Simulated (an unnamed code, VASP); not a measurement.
**AgCl: VASP beside the unnamed code**

INCAR

```
ALGO = Normal ; EDIFF = 1E-8
ENCUT = 520 ; GGA = PS
ISIF = 2 ; ISMEAR = -1
LASPH = T ; LCHARG = F
LEFG = T ; LREAL = F
LWAVE = F ; NBANDS = 16
NELM = 60 ; PREC = Accurate
SIGMA = 0.01
```

Contents of KPOINTS:

```
k-points
0
Gamma
  9 9 9
```

Contents of POSCAR:

```
AgCl
1.0
    3.4224880547      0.0000000000      0.0000000000
    0.0000000000      3.4224880547      0.0000000000
    0.0000000000      0.0000000000      3.4224880547
Ag Cl
1 1
Direct
    0.0000000000      0.0000000000      0.0000000000
    0.5000000000      0.5000000000      0.5000000000
```

Input for the unnamed code:

```yaml
crystal:
  lattice:
    - [3.4224880547, 0.0, 0.0]
    - [0.0, 3.4224880547, 0.0]
    - [0.0, 0.0, 3.4224880547]
  atoms:
    - { symbol: Ag, position: [0.0, 0.0, 0.0] }
    - { symbol: Cl, position: [0.5, 0.5, 0.5] }
kpoints:
  mp_grid: { grid: [9, 9, 9] }
scf:
  occupations: { method: fermi_dirac, width: 0.01 }
hamiltonian:
  xc: pbesol
  pseudopotentials: { kind: paw }
output:
  forces: true
  stress: true
  eigenvalues: true
  efg: { contact_densities: true }
  write_density: true
  write_potential: true
  elf: true
  volumetric_format: npy
```

Change from the starting cell: volume scaled by 0.99, PAW files.

Alike in both runs: task electric field gradients; functional PBEsol; k mesh 9 × 9 × 9; occupations fermi-dirac, width 0.01 eV; no spin polarisation.

|  | VASP | unnamed code |
| --- | --- | --- |
| version | VASP 6.6.1 | unnamed code |
| potentials or method | VASP PAW PBE potentials, release 64 (Ag, Cl) | PAW with the unnamed code's default frozen-core files, scalar-relativistic |
| plane-wave cutoff (eV) | 520 | 420 |
| valence electrons in the cell | 18 | 26 |

```csv
,VASP,unnamed code,unnamed code less VASP
gap on the k mesh at the Fermi level (eV),0.44,0.44,-0.001
pressure (GPa),-4.3,-4.2,+0.10
```

VASP's potentials were made for PBE, not for PBEsol. VASP's potentials hold 18 valence electrons a cell and the unnamed code's 26, so a difference there can come from the potentials and not from the codes.

Run times:

|  | VASP | unnamed code |
| --- | --- | --- |
| wall time | not given | 2.9 s |
| run on | 1 core | 1 thread |
| processor | Intel Xeon 6975P-C (Granite Rapids) | Arm Neoverse V2 |
| launch command | `mpirun -np 1 vasp_std > vasp.out` | `dft run input.yaml --threads 1 --pin off --max-ram 3072MiB --backend cpu --events-out ev --progress --plain --runs-dir out` |

Each run was timed once on a shared host, so it is rough. A run may also have computed things that aren't shown. The unnamed code was a development build. These times show the scale of the cost.
